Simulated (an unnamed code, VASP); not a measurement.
**Two plane-wave programs on Zn**

```
Zn
1.0
     2.58629    0.00000    0.00000
    -1.29315    2.23979    0.00000
     0.00000    0.00000    5.06372
Zn
2
Direct
  0.33333 0.66667 0.25000
  0.66667 0.33333 0.75000
```

Alike in both runs: functional r2SCAN; k mesh 20 × 20 × 10; occupations fermi-dirac, width 0.1 eV; no spin polarisation.

The unnamed code relaxed the structure, and its values are those at the end. VASP's run is a single point on that final structure, the one shown.

|  | VASP | unnamed code |
| --- | --- | --- |
| version | VASP 6.6.1 | unnamed code |
| potentials or method | VASP PAW PBE potentials, release 64 (Zn) | PAW with the unnamed code's default frozen-core files, scalar-relativistic |
| plane-wave cutoff (eV) | 520 | 500 |
| valence electrons in the cell | 24 | 24 |

The unnamed code gave:

```
pressure (GPa) : 0.0
```

**Question.** Which values does VASP return?

**Answer.** Pressure (GPa): 0.5.

VASP's potentials were made for PBE, not for r2SCAN.

How long it took:

|  | unnamed code | VASP |
| --- | --- | --- |
| wall time | 105 s | not given |
| run on | 1 thread | 1 core |
| processor | Intel Xeon Platinum 8375C (Ice Lake) | AMD EPYC 7R13 (Zen 3) |
| launch command | `dft run input.yaml --threads 1 --pin off --max-ram 3072MiB --backend cpu --events-out ev --progress --plain --runs-dir out` | `mpirun -np 1 vasp_std > vasp.out` |

Each time is that of a single run on a shared host, so it is rough. The unnamed code's time covers its whole relaxation, of 11 steps. The unnamed code was a development build.
